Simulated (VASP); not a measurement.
InP:

```xyz
2
Lattice="0.0000 2.9345 2.9345 2.9345 0.0000 2.9345 2.9345 2.9345 0.0000" Properties=species:S:1:pos:R:3 pbc="T T T"
In    0.0000    0.0000    0.0000
P     1.4672    1.4672    1.4672
```

| Quantity | Value |
| --- | --- |
| Program | VASP 6.6.1 |
| Task | relaxation of cell and atoms |
| Functional | PBE |
| Potentials or basis | VASP PAW PBE potentials, release 64 (In_d, P) |
| Cutoff | 500 eV |
| k mesh | 8 × 8 × 8 |
| Occupations | gaussian, width 0.02 eV |
| Spin | no spin polarisation |

At the start: pressure 3.0 GPa; volume 25.27 Å³/atom.

Problem. How do energy, volume and symmetry change on relaxing?

Solution. Over 3 steps the energy falls by 10.4 meV/atom and the volume is 26.43 Å³/atom (+4.6 %); space group F-43m (No. 216, to 0.1 Å) before and after.

The path:
| step | energy change (eV) | largest force (eV/Å) | pressure (GPa) | volume (Å³) |
| --- | --- | --- | --- | --- |
| 1 | 0.0000 | 0.0000 | 2.98 | 50.54 |
| 2 | -0.0160 | 0.0000 | -1.25 | 54.06 |
| 3 | -0.0207 | 0.0000 | 0.01 | 52.87 |

Final structure:
```
In P
1.0
     0.00000    2.97891    2.97891
     2.97891    0.00000    2.97891
     2.97891    2.97891    0.00000
In P
1 1
Direct
  0.00000 0.00000 0.00000
  0.25000 0.25000 0.25000
```

The PBE cell relaxation behind this (2 atoms in its input) took 43 s (wall time) on one MPI rank of Intel Xeon 8481C. Launch command: `mpirun -np 1 vasp_std > vasp.out`. The host was shared with other jobs.
